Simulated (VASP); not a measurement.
Wanted: the native input for a VASP 6.6.1 run.

```yaml
Task: single point
Functional: PBEsol
Potentials_or_basis: VASP PAW PBE potentials, release 64 (Mn_pv, S)
Cutoff: 520 eV
k_mesh: 16 × 16 × 16
Occupations: gaussian, width 0.15 eV
Spin: collinear spin, ferromagnetic start
Starting_moments: "[3.5, 0.0] μB"
Fixed_moment: 3.5 μB
Dipole_correction: no
Further_INCAR_settings: ALGO = Normal; EDIFF = 1e-06; NBANDS = 20
```

The structure of MnS lies in POSCAR:

```
MnS
1.0
    0.0000000000      2.8762628353      2.8762628353
    2.8762628353      0.0000000000      2.8762628353
    2.8762628353      2.8762628353      0.0000000000
Mn S
1 1
Direct
    0.0000000000      0.0000000000      0.0000000000
    0.7500000000      0.7500000000      0.7500000000
```

These files were run (other wordings do the same):

INCAR

```
SYSTEM = MnS
PREC     = Accurate       ! precision mode
ENCUT    = 520            ! plane-wave cutoff, eV
EDIFF    = 1E-6           ! SCF threshold, eV
ISMEAR   = 0              ! smearing method
SIGMA    = 0.15           ! smearing width, eV
LREAL    = .False.        ! projectors in reciprocal space
LASPH    = .True.         ! aspherical terms in the spheres
NELM     = 150            ! most SCF steps
ALGO     = Normal         ! electronic algorithm
ISIF     = 2              ! what is computed and relaxed
LWAVE    = .False.        ! write WAVECAR
LCHARG   = .True.         ! write CHGCAR
ISPIN    = 2              ! spin polarisation
MAGMOM   = 3.5 0          ! initial moments
LORBIT   = 11             ! projections on sites
NUPDOWN  = 3.5            ! fixed moment
LMAXMIX  = 4              ! l up to which the mixer works
GGA      = PS             ! functional
LELF     = .True.         ! ELF
LVHAR    = .True.       
NBANDS   = 20             ! bands
```

KPOINTS

```
regular mesh
0
Gamma
  16 16 16
  0 0 0
```

Potentials or basis: VASP PAW PBE potentials, release 64 (Mn_pv, S).

The run is started by

```bash
$ cat potpaw_PBE.64/Mn_pv/POTCAR potpaw_PBE.64/S/POTCAR > POTCAR
$ mpirun -np 1 vasp_std > vasp.out
```

Results of the run:

```
Pressure                                              : -14.5 GPa
Net moment                                            : 3.50 μB per cell
Site moments                                          : Mn +3.42; S -0.10 μB
Valence electrons inside the program's atomic spheres : Mn 11.36; S 3.62
```

Caveat: the cell stands under tension; the PAW data sets were made with another functional, which shifts forces and pressure a little; the total moment is fixed, so each spin has its own Fermi level and the state may be an excited one; a cell with one magnetic atom can't hold antiferromagnetic order, which such compounds often take.

Run time: 110 s on 1 thread of Intel(R) Xeon(R) 6975P-C (Granite Rapids), with other jobs on the host, peak memory 0.33 GiB.
